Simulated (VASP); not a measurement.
# H23C2NO10 in VASP: a series of runs

H23C2NO10 is run at these levels: PBE+D3(BJ); tasks: single point.

Everything below comes from runs of VASP 6.6.1. Logs are shortened: lines on timing, memory, paths and dates and some standing lists are left out, and cuts for length are marked.

## (1) The cell of the first run

The cell holds a disordered packing, 36 atoms: a = 7.287 Å, b = 7.287 Å, c = 7.287 Å, α = 90.00°, β = 90.00°, γ = 90.00°.

## (2) Single point, PBE+D3(BJ)

The input, INCAR:

```
ALGO = Normal
EDIFF = 1E-6
ENCUT = 520
GGA = PE
GGA_COMPAT = F
ISIF = 2
ISMEAR = -1
IVDW = 12
LASPH = T
LCHARG = F
LREAL = Auto
LWAVE = F
NBANDS = 72
NELM = 120
PREC = Accurate
SIGMA = 0.02
```

The input, KPOINTS:

```
k-points
0
Gamma
  1 1 1
```

The input, POSCAR:

```
H23C2NO10
1.0
    7.2873620000      0.0000000000      0.0000000000
    0.0000000000      7.2873620000      0.0000000000
    0.0000000000      0.0000000000      7.2873620000
O H C N
10 23 2 1
Direct
    0.1045234201      0.6866819571      0.7386760806
    0.3324110975      0.0066553576      0.7448374323
    0.1481606101      0.1128803537      0.4449758362
    0.0643305492      0.3635334707     -0.0308067583
    0.7294546367      0.0346078595      0.0891955141
    0.2403476045      0.9670577638      0.1367435843
    0.5430222898      0.5297801866      0.7050150658
    0.7619218038      0.7827523869      0.8541636878
    0.4042889594      0.3746074368      0.0295031316
    0.6174799605      0.9267962810      0.4464578540
    0.2107346938      0.7593968846      0.7583265385
    0.0989795759      0.6625854459      0.6009993740
    0.2483477560      0.0477950732      0.6346329440
    0.4468283585     -0.0285425645      0.6892754882
    0.1154189952      0.2394968165      0.4124812243
    0.2002370680      0.0695176114      0.3227093700
    0.0821284849      0.4721187173     -0.0931201167
    0.1069522826      0.2781939473     -0.1206472246
    0.7405148804     -0.0690922175      0.0083981007
    0.8473848287      0.0841045086      0.0558089471
    0.2433939744      1.0015970114      0.0002058358
    0.1863774573      0.8388357817      0.1321191400
    0.4897657067      0.4510411312      0.8017441702
    0.4662592582      0.5792493909      0.6170682889
    0.9002022954      0.7748894593      0.8289282185
    0.6967679114      0.6895362135      0.7746287340
    0.4875564024      0.2718542046      0.0622310241
    0.2671885931      0.3376256044      0.0574419111
    0.5249773512      0.9301719882      0.3540650238
    0.7126309905      0.9695415158      0.3640960885
    0.7180513333      0.3788613767      0.1886965407
    0.6461048593      0.5112549644      0.3844189434
    0.6939410997      0.6153392682      0.1719826736
    0.7342300273      0.5057111202      0.2649655664
    0.9245458096      0.5258967511      0.3118549621
    1.0722261362      0.5696437202      0.3604322113
```

Potentials or basis: VASP PAW PBE potentials, release 64 (O, H, C, N).

Launch:

```console
$ cat potpaw_PBE.64/O/POTCAR potpaw_PBE.64/H/POTCAR potpaw_PBE.64/C/POTCAR potpaw_PBE.64/N/POTCAR > POTCAR
$ mpirun -np 1 vasp_gam > vasp.out
```

OUTCAR:

```text
EDIFF = 1E-6
   ENCUT = 520
   GGA = PE
   ISIF = 2
   ISMEAR = -1
   IVDW = 12
   LASPH = T
   LREAL = Auto
   NELM = 120
   PREC = Accurate
 IVDW          = 12

 ion  position               nearest neighbor table
   1  0.105  0.687  0.739-  11 0.95  12 1.02
   2  0.332  0.007  0.745-  14 0.96  13 1.05
   3  0.148  0.113  0.445-  15 0.98  16 1.02
   4  0.064  0.364  0.969-  17 0.92  18 0.95
   5  0.729  0.035  0.089-  19 0.96  20 0.96
   6  0.240  0.967  0.137-  22 1.01  21 1.03
   7  0.543  0.530  0.705-  24 0.92  23 0.99
   8  0.762  0.783  0.854-  26 1.01  25 1.03
   9  0.404  0.375  0.030-  27 0.99  28 1.05
  10  0.617  0.927  0.446-  29 0.95  30 0.97
  11  0.211  0.759  0.758-   1 0.95
  12  0.099  0.663  0.601-   1 1.02
  13  0.248  0.048  0.635-   2 1.05
  14  0.447  0.971  0.689-   2 0.96
  15  0.115  0.239  0.412-   3 0.98
  16  0.200  0.070  0.323-   3 1.02
[... 15 lines left out ...]
  32  0.646  0.511  0.384-  34 1.08
  33  0.694  0.615  0.172-  34 1.09
  34  0.734  0.506  0.265-  32 1.08  31 1.09  33 1.09  35 1.44
  35  0.925  0.526  0.312-  36 1.18  34 1.44
  36  0.072  0.570  0.360-  35 1.18

  LATTYP: Found a simple cubic cell.
 ALAT       =     7.2873620000

  Lattice vectors:

 A1 = (   7.2873620000,   0.0000000000,   0.0000000000)
 A2 = (   0.0000000000,   7.2873620000,   0.0000000000)
 A3 = (   0.0000000000,   0.0000000000,   7.2873620000)

Analysis of symmetry for initial positions (statically):
=====================================================================
 Subroutine PRICEL returns:
 Original cell was already a primitive cell.

 Routine SETGRP: Setting up the symmetry group for a
 simple cubic supercell.

 Subroutine GETGRP returns: Found  1 space group operations
 (whereof  1 operations were pure point group operations)
 out of a pool of 48 trial point group operations.

The static configuration has the point symmetry C_1 .

Analysis of symmetry for dynamics (positions and initial velocities):
=====================================================================
 Subroutine PRICEL returns:
 Original cell was already a primitive cell.

 Routine SETGRP: Setting up the symmetry group for a
 simple cubic supercell.

 Subroutine GETGRP returns: Found  1 space group operations
 (whereof  1 operations were pure point group operations)
 out of a pool of 48 trial point group operations.

The dynamic configuration has the point symmetry C_1 .

 Subroutine INISYM returns: Found  1 space group operations
 (whereof  1 operations are pure point group operations),
 and found     1 'primitive' translations

----------------------------------------------------------------------------------------

                                     Primitive cell

  volume of cell :     387.0001

  direct lattice vectors                    reciprocal lattice vectors
     7.287362000  0.000000000  0.000000000     0.137223868  0.000000000  0.000000000
     0.000000000  7.287362000  0.000000000     0.000000000  0.137223868  0.000000000
     0.000000000  0.000000000  7.287362000     0.000000000  0.000000000  0.137223868

  length of vectors
     7.287362000  7.287362000  7.287362000     0.137223868  0.137223868  0.137223868

  position of ions in fractional coordinates (direct lattice)
     0.104523420  0.686681957  0.738676081
     0.332411097  0.006655358  0.744837432
     0.148160610  0.112880354  0.444975836
     0.064330549  0.363533471  0.969193242
     0.729454637  0.034607859  0.089195514
     0.240347605  0.967057764  0.136743584
[... 28 lines left out ...]
     0.924545810  0.525896751  0.311854962
     0.072226136  0.569643720  0.360432211

  ion indices of the primitive-cell ions
   primitive index   ion index
                 1           1
                 2           2
                 3           3
                 4           4
                 5           5
                 6           6
[... 28 lines left out ...]
                35          35
                36          36

----------------------------------------------------------------------------------------

 KPOINTS: k-points

Automatic generation of k-mesh.
 Grid dimensions read from file:
 generate k-points for:    1    1    1

 Generating k-lattice:

  Cartesian coordinates                     Fractional coordinates (reciprocal lattice)
     0.137223868  0.000000000  0.000000000     1.000000000  0.000000000  0.000000000
     0.000000000  0.137223868  0.000000000     0.000000000  1.000000000  0.000000000
     0.000000000  0.000000000  0.137223868     0.000000000  0.000000000  1.000000000

  Length of vectors
     0.137223868  0.137223868  0.137223868

  Shift w.r.t. Gamma in fractional coordinates (k-lattice)
     0.000000000  0.000000000  0.000000000

 Subroutine IBZKPT returns following result:
 ===========================================

 Found      1 irreducible k-points:

 Following reciprocal coordinates:
            Coordinates               Weight
  0.000000  0.000000  0.000000      1.000000
   k-points           NKPTS =      1   k-points in BZ     NKDIM =      1   number of bands    NBANDS=     72
   number of dos      NEDOS =    301   number of ions     NIONS =     36
   total plane-waves  NPLWV = 157464
   dimension x,y,z NGX =    54 NGY =   54 NGZ =   54
   dimension x,y,z NGXF=   108 NGYF=  108 NGZF=  108
   ions per type =              10  23   2   1
   NGX,Y,Z   is equivalent  to a cutoff of  12.32, 12.32, 12.32 a.u.
   NGXF,Y,Z  is equivalent  to a cutoff of  24.64, 24.64, 24.64 a.u.
 SYSTEM =  unknown system
   PREC   = accura    normal or accurate (medium, high low for compatibility)
   ISTART =      0    job   : 0-new  1-cont  2-samecut
   ICHARG =      2    charge: 1-file 2-atom 10-const
   ISPIN  =      1    spin polarized calculation?
   LNONCOLLINEAR =      F non collinear calculations
   LSORBIT =      F    spin-orbit coupling
   LASPH  =      T    aspherical Exc in radial PAW
   ENCUT  =  520.0 eV  38.22 Ry    6.18 a.u.  13.55 13.55 13.55*2*pi/ulx,y,z
   NELM   =    120;   NELMIN=  2; NELMDL= -5     # of ELM steps
   EDIFF  = 0.1E-05   stopping-criterion for ELM
   LREAL  =      T    real-space projection
   EDIFFG = 0.1E-04   stopping-criterion for IOM
   NSW    =      0    number of steps for IOM
   IBRION =     -1    ionic relax: 0-MD 1-quasi-New 2-CG
   NFREE  =      0    steps in history (QN), initial steepest desc. (CG)
   ISIF   =      2    stress and relaxation
   ISYM   =      2    0-nonsym 1-usesym 2-fastsym
   POTIM  = 0.5000    time-step for ionic-motion
   TEBEG  =    0.0;   TEEND  =   0.0 temperature during run
   PSTRESS=    0.0 pullay stress
   NELECT =      96.0000    total number of electrons
   NUPDOWN=      -1.0000    fix difference up-down
   EMIN   =  10.00;   EMAX   =-10.00  energy-range for DOS
   EFERMI =   0.00;   METHOD = LEGACY
   ISMEAR =    -1;   SIGMA  =   0.02  broadening in eV -4-tet -1-fermi 0-gaus
   EFERMI_NEDOS =   21; number of points for ismear=-14 and -15
   IALGO  =     38    algorithm
   IMIX   =      4    mixing-type and parameters
     AMIX     =   0.40;   BMIX     =  1.00
     AMIX_MAG =   1.60;   BMIX_MAG =  1.00
  volume/ion in A,a.u.               =      10.75        72.54
  Fermi-wavevector in a.u.,A,eV,Ry     =   1.028636  1.943839 14.396206  1.058091
  Thomas-Fermi vector in A             =   2.162642
   LORBIT       =      0    0 simple, 1 ext, 2 COOP (PROOUT), +10 PAW based schemes
   GGA     = PE    functional components
   LHFCALC =     F    Hartree Fock is set to
   AEXX    =    0.0000 exact exchange contribution
   IVDW    =    12    specifies the selected vdW correction
   LEPSILON=     F    determine dielectric tensor
   LRPA    =     F    only Hartree local field effects (RPA)
 non-spin polarized calculation
  energy-cutoff  :      520.00
  volume of cell :      387.00
 maximum number of plane-waves:      5198
 NGX is ok and might be reduce to    54

 number of electron      95.9999995 magnetization

 Free energy of the ion-electron system (eV)
  ---------------------------------------------------
  ext. energy  EPLUGINS =         0.00000000
  ---------------------------------------------------
  free energy    TOTEN  =      -181.61369138 eV

  energy without entropy =     -181.61369138  energy(sigma->0) =     -181.61369138

 E-fermi :  -2.7558     XC(G=0):  -6.6819

 val. band max:       -3.3404228202   @ k =   0.0000   0.0000   0.0000
 cond. band min:       0.9561516556   @ k =   0.0000   0.0000   0.0000
 fundamental gap:      4.2965744758
 Fermi energy:        -2.7557860299

 k-point     1 :       0.0000    0.0000    0.0000
  band No.  band energies     occupation
      1     -23.4691      2.00000
      2     -22.6148      2.00000
      3     -22.4895      2.00000
      4     -22.2185      2.00000
      5     -22.1182      2.00000
      6     -21.9172      2.00000
[... 52 lines left out ...]
     59       5.5384      0.00000
     60       5.7939      0.00000
 [bands above 60 left out]

------------------------ aborting loop because EDIFF is reached ----------------------------------------

 Edisp (eV)   -1.26825

 E8    (eV) :    -0.2670

  FORCE on cell =-STRESS in cart. coord.  units (eV):
  Direction    XX          YY          ZZ          XY          YZ          ZX
  --------------------------------------------------------------------------------------
  -------------------------------------------------------------------------------------
  Total       1.00073     3.16368    -1.97858     0.94784     2.25756     0.98795
  in kB       4.14301    13.09760    -8.19130     3.92407     9.34628     4.09012
  external pressure =        3.02 kB  Pullay stress =        0.00 kB

 VOLUME and BASIS-vectors are now :
 -----------------------------------------------------------------------------
  energy-cutoff  :      520.00
  volume of cell :      387.00
      direct lattice vectors                 reciprocal lattice vectors
     7.287362000  0.000000000  0.000000000     0.137223868  0.000000000  0.000000000
     0.000000000  7.287362000  0.000000000     0.000000000  0.137223868  0.000000000
     0.000000000  0.000000000  7.287362000     0.000000000  0.000000000  0.137223868

 POSITION                                       TOTAL-FORCE (eV/Angst)
 -----------------------------------------------------------------------------------
      0.76170      5.00410      5.38300        -1.203453     -1.440946     -1.226905
      2.42240      0.04850      5.42790        -2.154498      0.319467     -0.553091
      1.07970      0.82260      3.24270         0.041502      0.529613     -0.806216
      0.46880      2.64920      7.06286        -1.107418     -2.742088      1.961786
      5.31580      0.25220      0.65000         0.242809      1.497753      1.219288
      1.75150      7.04730      0.99650        -0.681517     -1.543814     -2.153655
[... 28 lines left out ...]
      6.73750      3.83240      2.27260         0.772877      1.211001      0.821792
      0.52634      4.15120      2.62660        -0.802176     -0.563545     -0.284749
 -----------------------------------------------------------------------------------
    total drift:                               -0.006933     -0.001438     -0.003884

  FREE ENERGIE OF THE ION-ELECTRON SYSTEM (eV)
  ---------------------------------------------------
  free  energy   TOTEN  =      -182.8819418275 eV

  energy  without entropy=     -182.8819418274  energy(sigma->0) =     -182.88194183
```

It took 93 s on 1 thread of Intel Xeon 8481C, shared host; peak memory 0.37 GiB.

What came out:

| Quantity | Value |
| --- | --- |
| Free energy | -182.8819 eV |
| Pressure | 0.3 GPa |
| Largest force | 3.840 eV/Å |
| Band gap on the k mesh | 4.30 eV |
| Dispersion energy per atom | -0.035 eV |

Forces on the atoms (eV/Å):
```
O   -1.203 -1.441 -1.227
O   -2.154  0.319 -0.553
O    0.042  0.530 -0.806
O   -1.107 -2.742  1.962
O    0.243  1.498  1.219
O   -0.682 -1.544 -2.154
O    2.629 -0.878  1.506
O    1.491 -0.487 -0.463
O   -0.540 -1.018  0.635
O    0.152 -0.206  0.579
H    1.401  1.293  0.088
H   -0.001  0.178  1.240
H    1.233 -0.313  0.977
H    0.921  0.049 -0.309
H    0.055 -0.153  0.517
H   -0.431 -0.143  0.751
H    0.275  3.455 -1.652
H    0.106 -0.956 -0.766
H   -1.014 -1.834 -1.222
H    0.490  1.041  0.359
H    0.560 -0.349  1.342
H    0.644  1.456  0.373
H   -0.680  0.297 -0.124
H   -2.104  0.602 -1.397
H   -1.685 -0.325 -0.264
H    0.234  0.382  0.637
H   -0.675  0.340 -0.200
H    2.136  0.742 -0.526
H   -1.428 -0.140 -0.572
H    0.995  0.262 -0.044
H   -0.201 -0.399  0.001
H   -0.060 -0.206  0.479
H    0.045  0.331 -0.274
C    0.344 -0.288 -0.650
C    0.773  1.211  0.822
N   -0.802 -0.564 -0.285
```

Caveat: the k points lie up to 0.86 Å⁻¹ apart.

[end of part 1 of 3]
